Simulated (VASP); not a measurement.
A run of VASP 6.6.1 is set up as follows.

The input INCAR:

```
SYSTEM = Co
PREC     = Accurate       ! precision mode
ENCUT    = 520            ! plane-wave cutoff, eV
EDIFF    = 1E-6           ! SCF threshold, eV
ISMEAR   = 0              ! smearing method
SIGMA    = 0.1            ! smearing width, eV
LREAL    = .FALSE.        ! projectors in reciprocal space
LASPH    = .TRUE.         ! aspherical terms in the spheres
NELM     = 150            ! most SCF steps
ALGO     = Normal         ! electronic algorithm
ISIF     = 2              ! what is computed and relaxed
LWAVE    = .FALSE.        ! write WAVECAR
LCHARG   = .FALSE.        ! write CHGCAR
ISPIN    = 2              ! spin polarisation
MAGMOM   = 3              ! initial moments
LORBIT   = 11             ! projections on sites
LMAXMIX  = 4              ! l up to which the mixer works
GGA      = PE             ! functional
NBANDS   = 14             ! bands
```

KPOINTS

```
regular mesh
0
G
  8 8 8
  0 0 0
```

File POSCAR:

```
Co
1.0
    0.0000000000      1.7721000000      1.7721000000
    1.7721000000      0.0000000000      1.7721000000
    1.7721000000      1.7721000000      0.0000000000
Co
1
Direct
    0.0000000000      0.0000000000      0.0000000000
```

Potentials or basis: VASP PAW PBE potentials, release 64 (Co).

Run with:

```sh
$ cat potpaw_PBE.64/Co/POTCAR > POTCAR
$ mpirun -np 1 vasp_std > vasp.out
```

Problem. What does it give for the pressure?

Solution. -4.2 GPa.

Problem. What does it give for the site moments?

Solution. Co +1.72 μB.

Problem. Estimate the net moment.

Solution. 1.70 μB per cell.

Caveat: the k points lie up to 0.38 Å⁻¹ apart.

Cost: the PBE single point behind this took 8.4 s on one MPI rank of AMD EPYC 7R13 (Zen 3). The host was shared with other jobs, which can slow a run.
